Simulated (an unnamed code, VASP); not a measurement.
PbF2: VASP beside the unnamed code

```
CELL_PARAMETERS angstrom
0.00000 3.01440 2.96985
3.01440 0.00000 2.96985
3.01440 3.01440 0.00000
ATOMIC_POSITIONS crystal
Pb 0.00000 0.00000 0.00000
F 0.25000 0.25000 0.25000
F 0.75000 0.75000 0.75000
```

Change from the starting cell: strain +0.015 along x and y, +0.000 along z, atoms carried along.

Alike in both runs: task single point; functional PBE; dispersion D3(BJ); k mesh 8 × 8 × 8; occupations gaussian, width 0.05 eV; no spin polarisation.

```csv
,VASP,unnamed code
version,VASP 6.6.1,unnamed code
potentials or method,"VASP PAW PBE potentials, release 64 (Pb_d, F)","scalar-relativistic, plane waves, PAW"
plane-wave cutoff (eV),520,420
valence electrons in the cell,28,28
```

|  | VASP | unnamed code | unnamed code less VASP |
| --- | --- | --- | --- |
| gap on the k mesh at the Fermi level (eV) | 4.36 | 4.37 | +0.003 |
| least direct gap on the mesh (eV) | 4.55 | 4.55 | +0.003 |
| pressure (GPa) | -1.4 | -1.2 | +0.20 |
| traceless stress, the component that is largest in VASP (GPa) | 0.53 | 0.53 | -0.001 |

Neither program's run includes spin-orbit coupling.

Time and hardware:

|  | VASP | unnamed code |
| --- | --- | --- |
| wall time | not given | 3.2 s |
| run on | 1 core | 1 thread |
| processor | Intel Xeon 6975P-C (Granite Rapids) | not recorded |
| launch command | `mpirun -np 1 vasp_std > vasp.out` | `dft run input.yaml --threads 1 --pin off --max-ram 1228MiB --backend cpu --events-out ev --progress --plain --runs-dir out` |

Each run was timed once on a shared host, so it is rough. A time includes anything else that the run computed. The unnamed code was a development build. These times show the scale of the cost.
